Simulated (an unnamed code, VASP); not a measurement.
**SiC: VASP beside the unnamed code**

INCAR

```
PREC = Accurate ; ENCUT = 520
EDIFF = 1E-7 ; ISMEAR = 0
SIGMA = 0.01 ; LREAL = F
LASPH = T ; NELM = 120
ALGO = Normal ; ISIF = 2
LWAVE = F ; LCHARG = F
GGA = PS ; IBRION = 2
NSW = 50 ; EDIFFG = -0.002
GGA_COMPAT = F ; NELMIN = 4
```

File KPOINTS:

```
regular mesh
0
Gamma
  8 8 6
```

File POSCAR:

```
SiC
1.0
    3.0757714184      0.0000000000      0.0000000000
   -1.5378857092      2.6636961846      0.0000000000
    0.0000000000      0.0000000000      5.0727747299
Si C
2 2
Direct
    0.3333333333      0.6666666667      0.0045933970
    0.6666666667      0.3333333333      0.5045933970
    0.3333333333      0.6666666667      0.3804066030
    0.6666666667      0.3333333333      0.8804066030
```

Input for the unnamed code:

```yaml
crystal:
  lattice:
    - [3.07577141845, 0.0, 0.0]
    - [-1.53788570922, 2.66369618461, 0.0]
    - [0.0, 0.0, 5.07277472991]
  atoms:
    - { symbol: Si, position: [0.333333333333, 0.666666666667, 0.004593397005] }
    - { symbol: Si, position: [0.666666666667, 0.333333333333, 0.504593397005] }
    - { symbol: C, position: [0.333333333333, 0.666666666667, 0.380406602995] }
    - { symbol: C, position: [0.666666666667, 0.333333333333, 0.880406602995] }
kpoints:
  mp_grid: { grid: [8, 8, 6] }
scf:
  occupations: { method: fixed }
  convergence: { dr2_threshold: 1.0e-10 }
hamiltonian:
  xc: pbesol
  pseudopotentials: { kind: paw }
output:
  forces: true
  stress: true
  eigenstates:
    kpoints:
      - [0.0, 0.0, 0.0]
      - [-0.666666667, 0.333333333, 0.0]
      - [0.5, -0.5, 0.0]
      - [0.0, 0.5, 0.0]
      - [0.5, 0.0, 0.0]
      - [0.0, 0.0, -0.5]
      - [-0.5, 0.0, -0.5]
      - [-0.5, 0.5, -0.5]
      - [0.0, -0.5, -0.5]
relax:
  f_tol: 0.002
  max_steps: 30
```

Change from the starting cell: z stretched by +0.5 %, x and y held, PAW files.

Alike in both runs: task relaxation of the atoms; functional PBEsol; k mesh 8 × 8 × 6; no spin polarisation.

```csv
,VASP,unnamed code
version,VASP 6.6.1,unnamed code
potentials or method,"VASP PAW PBE potentials, release 64 (Si, C)","PAW with the unnamed code's default frozen-core files, scalar-relativistic"
plane-wave cutoff (eV),520,420
occupations,"gaussian, width 0.01 eV",fixed
valence electrons in the cell,16,16
```

|  | VASP | unnamed code | unnamed code less VASP |
| --- | --- | --- | --- |
| gap on the k mesh at the Fermi level, each at its own relaxed structure (eV) | 2.34 | 2.35 | +0.011 |

VASP's potentials were made for PBE, not for PBEsol.

Cost of the runs:

|  | VASP | unnamed code |
| --- | --- | --- |
| wall time | not given | 3.5 s |
| run on | 1 core | 2 threads |
| processor | Intel Xeon 8259CL | Arm Neoverse V1 |
| launch command | `mpirun -np 1 vasp_std > vasp.out` | `dft run input.yaml --threads 2 --pin off --max-ram 6144MiB --backend cpu --events-out ev --progress --plain --runs-dir out` |

Each run was timed once on a host shared with other jobs, which can slow it. The unnamed code's time covers its whole relaxation, of 3 steps. The unnamed code was a development build.
